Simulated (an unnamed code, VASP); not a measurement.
Nb: VASP beside the unnamed code

File POSCAR:

```
Nb
1.0
   -3.3992102571      3.4030298406      1.3339155879
    3.4030298406     -3.3992102571      1.3339155879
    1.8600012237      1.8600012237     -1.3269200137
Nb
2
Direct
    0.0001219694      0.9998780306      1.0000000000
    0.7498780306      0.2501219694      0.5000000000
```

File INCAR.step1:

```
SYSTEM = Nb
PREC     = Accurate       ! precision mode
ENCUT    = 520            ! plane-wave cutoff, eV
ISMEAR   = -1             ! smearing method
SIGMA    = 0.1            ! smearing width, eV
LREAL    = .FALSE.        ! projectors in reciprocal space
LASPH    = .TRUE.         ! aspherical terms in the spheres
NELM     = 60             ! most SCF steps
NBANDS   = 20             ! bands
GGA      = PE             ! functional
ALGO     = Normal         ! electronic algorithm
EDIFF    = 1E-4           ! SCF threshold, eV
LWAVE    = .TRUE.         ! write WAVECAR
LCHARG   = .FALSE.        ! write CHGCAR
```

INCAR.step2

```
SYSTEM = Nb
PREC     = Accurate       ! precision mode
ENCUT    = 520            ! plane-wave cutoff, eV
EDIFF    = 1E-7           ! SCF threshold, eV
ISMEAR   = -1             ! smearing method
SIGMA    = 0.1            ! smearing width, eV
LREAL    = .FALSE.        ! projectors in reciprocal space
LASPH    = .TRUE.         ! aspherical terms in the spheres
NELM     = 60             ! most SCF steps
ALGO     = Normal         ! electronic algorithm
ISIF     = 2              ! what is computed and relaxed
LWAVE    = .FALSE.        ! write WAVECAR
LCHARG   = .FALSE.        ! write CHGCAR
METAGGA  = R2SCAN         ! meta-GGA
LMIXTAU  = .TRUE.       
NBANDS   = 20             ! bands
ISTART   = 1
```

The input KPOINTS:

```
regular mesh
0
G
  15 15 13
  0 0 0
```

Input for the unnamed code:

```yaml
crystal:
  lattice:
    - [-3.3992102571, 3.4030298406, 1.3339155879]
    - [3.4030298406, -3.3992102571, 1.3339155879]
    - [1.8600012237, 1.8600012237, -1.3269200137]
  atoms:
    - { symbol: Nb, position: [0.0001219694, 0.9998780306, 1.0] }
    - { symbol: Nb, position: [0.7498780306, 0.2501219694, 0.5] }
hamiltonian:
  xc: r2scan
  pseudopotentials:
    kind: paw
    paw:
      Nb: "pseudopotentials/Nb.paw"
basis:
  ecutwfc: 500
  fft_grid_basis: typed
kpoints:
  mp_grid: { grid: [15, 15, 13], shift: [0, 0, 0] }
magnetization:
  spin_polarized: false
scf:
  occupations: { method: fermi_dirac, width: 0.1 }
  lower_state_search: "off"
output:
  stress: true
```

Alike in both runs: task single point; functional r2SCAN; k mesh 15 × 15 × 13; occupations fermi-dirac, width 0.1 eV; no spin polarisation.

```csv
,VASP,unnamed code
version,VASP 6.6.1,unnamed code
potentials or method,"VASP PAW PBE potentials, release 64 (Nb_sv)","plane waves (500 eV) with PAW, scalar-relativistic"
plane-wave cutoff (eV),520,500
valence electrons in the cell,26,26
```

The unnamed code gave:

| Item | Value |
| --- | --- |
| pressure (GPa) | 16.6 |
| traceless stress, the component that is largest in VASP (GPa) | 0.76 |

What did VASP give for the same quantities?

Pressure (GPa): 16.4; traceless stress, the component that is largest in VASP (GPa): 0.81.

VASP's potentials were made for PBE, not for r2SCAN. With one functional, cell and mesh, what is left measures potentials, basis and numerics.

Time and hardware:

- unnamed code: 81 s of wall time on 1 thread of an Intel Xeon Platinum 8259CL (Skylake/Cascade Lake), started by `dft run input.yaml --threads 1 --pin off --max-ram 3584MiB --backend cpu --events-out ev --progress --plain --runs-dir out`.

Each time is that of a single run on a shared host, so it is rough. A time includes anything else that the run computed. The unnamed code was a development build.
